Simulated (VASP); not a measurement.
Set up this calculation in VASP 6.6.1, as the native input.

| Quantity | Value |
| --- | --- |
| Task | relaxation of cell and atoms |
| Functional | LDA |
| Potentials or basis | VASP PAW LDA potentials, release 64 (Hf_pv) |
| Cutoff | 500 eV |
| k mesh | 18 × 18 × 18 |
| Occupations | gaussian, width 0.1 eV |
| Spin | no spin polarisation |
| Target pressure | 100 GPa |
| Dipole correction | no |
| Further INCAR settings | ALGO = Normal; EDIFF = 1e-07; IBRION = 2; EDIFFG = -0.004; NSW = 70; ISIF = 3 |

The structure of Hf lies in POSCAR:

```
Hf
1.0
   -1.4944440844      1.4944440844      1.4944440844
    1.4944440844     -1.4944440844      1.4944440844
    1.4944440844      1.4944440844     -1.4944440844
Hf
1
Direct
    0.0000000000      0.0000000000      0.0000000000
```

This isn't the form of Hf at room conditions, which is hcp.

These files were run (other wordings do the same):

INCAR

```
PREC     = Accurate       # precision mode
ENCUT    = 500            # plane-wave cutoff, eV
EDIFF    = 1E-7           # SCF threshold, eV
ISMEAR   = 0              # smearing method
SIGMA    = 0.1            # smearing width, eV
LREAL    = F              # projectors in reciprocal space
LASPH    = T              # aspherical terms in the spheres
NELM     = 120            # most SCF steps
ALGO     = Normal         # electronic algorithm
ISIF     = 3              # what is computed and relaxed
LWAVE    = F              # write WAVECAR
LCHARG   = F              # write CHGCAR
IBRION   = 2              # ionic algorithm
NSW      = 70             # ionic steps
EDIFFG   = -0.004         # ionic threshold
PSTRESS  = 1000.0       
GGA_COMPAT= F            
NELMIN   = 4
```

KPOINTS

```
regular mesh
0
Gamma
  18 18 18
```

Potentials or basis: VASP PAW LDA potentials, release 64 (Hf_pv).

The run is started by

```console
$ cat potpaw_LDA.64/Hf_pv/POTCAR > POTCAR
$ mpirun -np 1 vasp_std > vasp.out
```

It gave:

```json
{
 "Relaxed volume": "13.34 Å³/atom",
 "Relaxed cell": "a = 2.588 Å, b = 2.588 Å, c = 2.588 Å, α = 109.47°, β = 109.47°, γ = 109.47°",
 "Space group after relaxing (to 0.1 Å)": "Im-3m (No. 229)",
 "Energy change on relaxing (the run minimises the enthalpy)": "+7.4 meV/atom",
 "Ionic steps": "3",
 "Pressure after relaxing": "100.0 GPa",
 "Band gap on the k mesh": "zero (bands 5 and 6 overlap by 2.68 eV)"
}
```

Caveat: the cell is relaxed towards a set pressure, so the run minimises the enthalpy, not the energy; spin-orbit coupling is left out, which moves the levels of the heavy elements.

Wall time 29 s on 1 thread of Intel Xeon 8481C, on a shared host, peak memory 0.15 GiB.
